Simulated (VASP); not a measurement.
Write the native input for VASP 6.6.1 that does the following.

```
Task                   : single point
Functional             : PBE
Dispersion             : D3(BJ)
Potentials or basis    : VASP PAW PBE potentials, release 64 (Ga_d, N)
Cutoff                 : 520 eV
k mesh                 : 12 × 12 × 1
Occupations            : gaussian, width 0.02 eV
Spin                   : no spin polarisation
Dipole correction      : yes
Further INCAR settings : ALGO = Normal; EDIFF = 1e-06; NBANDS = 16; NELMDL = -8
```

The structure of GaN lies in POSCAR:

```
GaN
1.0
    3.2750000000      0.0000000000      0.0000000000
   -1.6375000000      2.8362331974      0.0000000000
    0.0000000000      0.0000000000     28.0000000000
Ga N
1 1
Direct
    0.3333333333      0.6666666667      0.5000000000
    0.6666666667      0.3333333333      0.5000000000
```

One way to write it, as run:

INCAR

```
SYSTEM = GaN
PREC = Accurate ; ENCUT = 520
EDIFF = 1E-6 ; ISMEAR = 0
SIGMA = 0.02 ; LREAL = .FALSE.
LASPH = .TRUE. ; NELM = 120
ALGO = Normal ; ISIF = 2
LWAVE = .FALSE. ; LCHARG = .TRUE.
LDIPOL = .TRUE. ; IDIPOL = 3
DIPOL = 0.5 0.5 0.500 ; GGA = PE
IVDW = 12 ; LELF = .TRUE.
LVHAR = .TRUE. ; LVACPOTAV = .TRUE.
NBANDS = 16 ; GGA_COMPAT = .FALSE.
NELMDL = -8
```

KPOINTS

```
Automatic mesh
0
G
  12 12 1
  0 0 0
```

Potentials or basis: VASP PAW PBE potentials, release 64 (Ga_d, N).

Run with:

```bash
$ cat potpaw_PBE.64/Ga_d/POTCAR potpaw_PBE.64/N/POTCAR > POTCAR
$ mpirun -np 1 vasp_std > vasp.out
```

It gave:

```
Band gap on the k mesh     : 1.79 eV (least direct gap 2.23 eV)
Dispersion energy per atom : -0.085 eV
```

It took 2.5 min on 1 thread of Intel Xeon 8481C, with other jobs on the host, peak memory 0.37 GiB.
